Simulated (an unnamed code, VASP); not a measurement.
## Two plane-wave programs on In3Ga2B3N8

```
B N Ga In
1.0
    -4.17965    4.92525   -0.26533
    -3.84770    0.06661    4.64353
     0.00338    4.66330    4.71352
B N Ga In
3 8 2 3
Direct
  0.02419 0.01711 0.06116
  0.90520 0.01847 0.50620
  0.43653 0.55280 0.50050
  0.91572 0.88774 0.35895
  0.45343 0.83174 0.33494
  0.96690 0.28293 0.38710
  0.78720 0.85780 0.79698
  0.38359 0.41064 0.40891
  0.26408 0.88942 0.93611
  0.90863 0.27955 0.90996
  0.41921 0.42239 0.78384
  0.48456 0.02885 0.97865
  0.02280 0.45938 0.52183
  0.02621 0.53619 0.98580
  0.54589 0.51684 0.99362
  0.48183 0.99480 0.51959
```

Alike in both runs: functional PBE; k mesh 3 × 3 × 3; occupations gaussian, width 0.1 eV; no spin polarisation.

The unnamed code relaxed the structure, and its values are those at the end. VASP's run is a single point on that final structure, the one shown.

```csv
,VASP,unnamed code
version,VASP 6.6.1,unnamed code
potentials or method,"VASP PAW PBE potentials, release 64 (B, N, Ga_d, In_d)","scalar-relativistic, plane waves, PAW"
plane-wave cutoff (eV),520,420
valence electrons in the cell,114,114
```

```tsv
	VASP	unnamed code	unnamed code less VASP
gap on the k mesh at the Fermi level (eV)	1.22	1.22	+0.003
least direct gap on the mesh (eV)	1.32	1.32	+0.002
pressure (GPa)	0.1	0.0	-0.13
rms of the force components (eV/Å)	0.011	0.008	-0.0039
```

The k mesh is coarse, so the values compare programs but aren't converged.

Run times:

- unnamed code: 143 s of wall time on 4 threads of an Intel Xeon at 2.7 GHz, started by `dft run input.yaml --threads 4 --pin off --max-ram 9216MiB --backend cpu --events-out ev --progress --plain --runs-dir out`.

Each time is that of a single run on a shared host, so it is rough. The unnamed code's time covers its whole relaxation, of 22 steps. The unnamed code was a development build. These times show the scale of the cost.
